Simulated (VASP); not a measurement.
Here is a VASP 6.6.1 calculation.

File INCAR:

```
SYSTEM = HOs12
ALGO     = Normal         ! electronic algorithm
EDIFF    = 1E-6           ! SCF threshold, eV
ENCUT    = 520            ! plane-wave cutoff, eV
GGA      = PE             ! functional
ISIF     = 2              ! what is computed and relaxed
ISMEAR   = -1             ! smearing method
LASPH    = .True.         ! aspherical terms in the spheres
LCHARG   = .False.        ! write CHGCAR
LREAL    = .False.        ! projectors in reciprocal space
LWAVE    = .False.        ! write WAVECAR
NBANDS   = 60             ! bands
NELM     = 100            ! most SCF steps
PREC     = Accurate       ! precision mode
SIGMA    = 0.05           ! smearing width, eV
```

The input KPOINTS:

```
k-points
0
Gamma
  2 2 3
  0 0 0
```

File POSCAR:

```
HOs12
1.0
    5.4800000000      0.0000000000      0.0000000000
   -4.1100000000      7.1187290000      0.0000000000
    0.0000000000      0.0000000000      4.3264600000
Os H
12 1
Direct
   -0.0369265143     -0.0074591967      0.0209409078
    0.1780844292      0.2247451757      0.4897999750
   -0.0125125783      0.3453846888      0.0252862617
    0.1836512251      0.5593695167      0.5010331772
   -0.0214088076      0.6674646556      0.0098463871
    0.1527850579      0.8842730212      0.4667095038
    0.4975899053      0.0089763215     -0.0080435275
    0.6629448138      0.1957512359      0.4894763849
    0.5141260152      0.3411704533      0.0177050059
    0.6682862580      0.5403914098      0.5239618533
    0.5347311315      0.6790818979     -0.0045764898
    0.6769967960      0.8980395236      0.4787054543
    0.2517376263      0.0591538180      0.8448015236
```

Potentials or basis: VASP PAW PBE potentials, release 64 (Os, H).

Command:

```bash
$ cat potpaw_PBE.64/Os/POTCAR potpaw_PBE.64/H/POTCAR > POTCAR
$ mpirun -np 1 vasp_std > vasp.out
```

Predict the largest force.

4.879 eV/Å.

Predict the pressure.

22.8 GPa.

Stress tensor (GPa, compression positive):
```
21.14  2.30 -2.89
 2.30 22.09 -0.20
-2.89 -0.20 25.07
```

Caveat: the k points lie up to 0.66 Å⁻¹ apart.

Run time: the PBE single point behind this (13 atoms in its input) took 2.4 min on one MPI rank of virtual AMD Turin. The host was shared, so the time is rough.
